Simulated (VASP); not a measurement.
# As (R-3m) in VASP: single point with PBE

Aim: the single point of As with PBE.

All numbers are computed with VASP 6.6.1; they aren't measurements. Logs are shortened: lines on timing, memory, paths and dates and some standing lists are left out, and cuts for length are marked.

### Step 1. The cell of the first run

Symmetry: R-3m, No. 166, trigonal system. The conventional cell has a = 3.656 Å, b = 3.656 Å, c = 10.171 Å, α = 90.00°, β = 90.00°, γ = 120.00°. As (site symmetry 3m) has 6 As at 2.45 to 3.01 Å within 3.2 Å.

### Step 2. Single point, PBE

INCAR

```
PREC     = Accurate       # precision mode
ENCUT    = 510            # plane-wave cutoff, eV
EDIFF    = 1E-6           # SCF threshold, eV
ISMEAR   = 0              # smearing method
SIGMA    = 0.1            # smearing width, eV
LREAL    = F              # projectors in reciprocal space
LASPH    = T              # aspherical terms in the spheres
NELM     = 120            # most SCF steps
ALGO     = Normal         # electronic algorithm
ISIF     = 2              # what is computed and relaxed
LWAVE    = F              # write WAVECAR
LCHARG   = F              # write CHGCAR
GGA      = PE             # functional
NBANDS   = 22             # bands
GGA_COMPAT= F
```

KPOINTS

```
regular mesh
0
Gamma
  4 4 4
```

POSCAR

```
As
1.0
    1.8282233185      1.0555252251      3.3902209528
   -1.8282233185      1.0555252251      3.3902209528
    0.0000000000     -2.1110504501      3.3902209528
As
2
Direct
    0.2275400000      0.2275400000      0.2275400000
    0.7724600000      0.7724600000      0.7724600000
```

Potentials or basis: VASP PAW PBE potentials, release 64 (As_d).

On the command line:

```console
$ cat potpaw_PBE.64/As_d/POTCAR > POTCAR
$ mpirun -np 1 vasp_std > vasp.out
```

OUTCAR:

```text
PREC = Accurate
   ENCUT = 510
   EDIFF = 1E-6
   ISMEAR = 0
   LREAL = F
   LASPH = T
   NELM = 120
   ISIF = 2
   GGA = PE

 ion  position               nearest neighbor table
   1  0.228  0.228  0.228-   2 2.45   2 2.45   2 2.45
   2  0.772  0.772  0.772-   1 2.45   1 2.45   1 2.45

  LATTYP: Found a trigonal (rhomboedric) cell.
 ALAT       =     3.9937616494
 COS(alpha) =     0.5808936906

  Lattice vectors:

 A1 = (   1.8282233185,   1.0555252251,   3.3902209528)
 A2 = (  -1.8282233185,   1.0555252251,   3.3902209528)
 A3 = (   0.0000000000,  -2.1110504501,   3.3902209528)

Analysis of symmetry for initial positions (statically):
=====================================================================
 Subroutine PRICEL returns:
 Original cell was already a primitive cell.

 Routine SETGRP: Setting up the symmetry group for a
 trigonal (rhombohedral) supercell.

 Subroutine GETGRP returns: Found 12 space group operations
 (whereof 12 operations were pure point group operations)
 out of a pool of 12 trial point group operations.

The static configuration has the point symmetry D_3d.

Analysis of symmetry for dynamics (positions and initial velocities):
=====================================================================
 Subroutine PRICEL returns:
 Original cell was already a primitive cell.

 Routine SETGRP: Setting up the symmetry group for a
 trigonal (rhombohedral) supercell.

 Subroutine GETGRP returns: Found 12 space group operations
 (whereof 12 operations were pure point group operations)
 out of a pool of 12 trial point group operations.

The dynamic configuration has the point symmetry D_3d.

 Subroutine INISYM returns: Found 12 space group operations
 (whereof 12 operations are pure point group operations),
 and found     1 'primitive' translations

----------------------------------------------------------------------------------------

                                     Primitive cell

  volume of cell :      39.2534

  direct lattice vectors                    reciprocal lattice vectors
     1.828223319  1.055525225  3.390220953     0.273489565  0.157899274  0.098322008
    -1.828223319  1.055525225  3.390220953    -0.273489565  0.157899274  0.098322008
[... 66 lines left out ...]
   ICHARG =      2    charge: 1-file 2-atom 10-const
   ISPIN  =      1    spin polarized calculation?
   LNONCOLLINEAR =      F non collinear calculations
   LSORBIT =      F    spin-orbit coupling
   LASPH  =      T    aspherical Exc in radial PAW
   ENCUT  =  510.0 eV  37.48 Ry    6.12 a.u.   7.35  7.35  7.35*2*pi/ulx,y,z
   NELM   =    120;   NELMIN=  2; NELMDL= -5     # of ELM steps
   EDIFF  = 0.1E-05   stopping-criterion for ELM
   LREAL  =      F    real-space projection
   EDIFFG = 0.1E-04   stopping-criterion for IOM
   NSW    =      0    number of steps for IOM
   IBRION =     -1    ionic relax: 0-MD 1-quasi-New 2-CG
   NFREE  =      0    steps in history (QN), initial steepest desc. (CG)
   ISIF   =      2    stress and relaxation
   ISYM   =      2    0-nonsym 1-usesym 2-fastsym
   POTIM  = 0.5000    time-step for ionic-motion
   TEBEG  =    0.0;   TEEND  =   0.0 temperature during run
   PSTRESS=    0.0 pullay stress
   NELECT =      30.0000    total number of electrons
   NUPDOWN=      -1.0000    fix difference up-down
   EMIN   =  10.00;   EMAX   =-10.00  energy-range for DOS
   EFERMI =   0.00;   METHOD = LEGACY
   ISMEAR =     0;   SIGMA  =   0.10  broadening in eV -4-tet -1-fermi 0-gaus
   EFERMI_NEDOS =   21; number of points for ismear=-14 and -15
   IALGO  =     38    algorithm
   IMIX   =      4    mixing-type and parameters
     AMIX     =   0.40;   BMIX     =  1.00
     AMIX_MAG =   1.60;   BMIX_MAG =  1.00
  volume/ion in A,a.u.               =      19.63       132.45
  Fermi-wavevector in a.u.,A,eV,Ry     =   1.496774  2.828493 30.481570  2.240332
  Thomas-Fermi vector in A             =   2.608747
   LORBIT       =      0    0 simple, 1 ext, 2 COOP (PROOUT), +10 PAW based schemes
   GGA     = PE    functional components
   LHFCALC =     F    Hartree Fock is set to
   AEXX    =    0.0000 exact exchange contribution
   IVDW    =     0    specifies the selected vdW correction
   LEPSILON=     F    determine dielectric tensor
   LRPA    =     F    only Hartree local field effects (RPA)
 non-spin polarized calculation
 Gauss-broadening in eV      SIGMA  =   0.10
  energy-cutoff  :      510.00
  volume of cell :       39.25
 maximum number of plane-waves:      1035
 NGX is ok and might be reduce to    30

 number of electron      29.9999999 magnetization

 Free energy of the ion-electron system (eV)
  ---------------------------------------------------
  ext. energy  EPLUGINS =         0.00000000
  ---------------------------------------------------
  free energy    TOTEN  =        -9.24407591 eV

  energy without entropy =       -9.23827980  energy(sigma->0) =       -9.24117786

 E-fermi :   4.4204     XC(G=0): -11.1440

 val. band max:        4.4112528858   @ k =   0.5000   0.5000   0.5000
 cond. band min:       4.4296017582   @ k =   0.5000   0.0000  -0.0000
 fundamental gap:      0.0183488725
 Fermi energy:         4.4203705102

 k-point     1 :       0.0000    0.0000    0.0000
  band No.  band energies     occupation
      1     -31.7462      2.00000
      2     -31.7462      2.00000
      3     -31.6857      2.00000
      4     -31.6857      2.00000
      5     -31.6532      2.00000
      6     -31.5964      2.00000
[... 314 lines left out ...]
     21      15.5402      0.00000
     22      16.9009      0.00000

------------------------ aborting loop because EDIFF is reached ----------------------------------------

  FORCE on cell =-STRESS in cart. coord.  units (eV):
  Direction    XX          YY          ZZ          XY          YZ          ZX
  --------------------------------------------------------------------------------------
  -------------------------------------------------------------------------------------
  Total        3.5623989      3.5623989      1.8413256     -0.0000000      0.0000000      0.0000000
  in kB      145.4038884    145.4038884     75.1560687     -0.0000000      0.0000000      0.0000000
  external PRESSURE =     121.9879485 kB  Pullay stress =       0.0000000 kB

 VOLUME and BASIS-vectors are now :
 -----------------------------------------------------------------------------
  energy-cutoff  :      510.00
  volume of cell :       39.25
      direct lattice vectors                 reciprocal lattice vectors
     1.828223319  1.055525225  3.390220953     0.273489565  0.157899274  0.098322008
    -1.828223319  1.055525225  3.390220953    -0.273489565  0.157899274  0.098322008
     0.000000000 -2.111050450  3.390220953     0.000000000 -0.315798548  0.098322009

 POSITION                                       TOTAL-FORCE (eV/Angst)
 -----------------------------------------------------------------------------------
      0.00000      0.00000      2.31423         0.000000      0.000000      0.477616
      0.00000      0.00000      7.85643         0.000000     -0.000000     -0.477616
 -----------------------------------------------------------------------------------
    total drift:                               -0.000000      0.000000     -0.000000

  FREE ENERGIE OF THE ION-ELECTRON SYSTEM (eV)
  ---------------------------------------------------
  free  energy   TOTEN  =        -9.2440759088 eV

  energy  without entropy=       -9.2382798039  energy(sigma->0) =       -9.24117786
```

stdout:

```text
POSCAR found type information on POSCAR As
 POSCAR found :  1 types and       2 ions
 scaLAPACK will be used
 LDA part: xc-table for (Slater+PW92), standard interpolation
 POSCAR, INCAR and KPOINTS ok, starting setup
 FFT: planning ... GRIDC
 FFT: planning ... GRID_SOFT
 FFT: planning ... GRID
 WAVECAR not read
 entering main loop
```

It took 12 s on 1 thread of Intel Xeon Platinum 8375C at 2.90GHz (Ice Lake), shared host; peak memory 0.16 GiB.

Results:

| Property | Result |
| --- | --- |
| Free energy | -9.2441 eV |
| Pressure | 12.2 GPa |
| Largest force | 0.478 eV/Å |

Forces on the atoms (eV/Å):
```
As   0.000  0.000  0.478
As   0.000  0.000 -0.478
```

Caveat: the k points lie up to 0.52 Å⁻¹ apart.
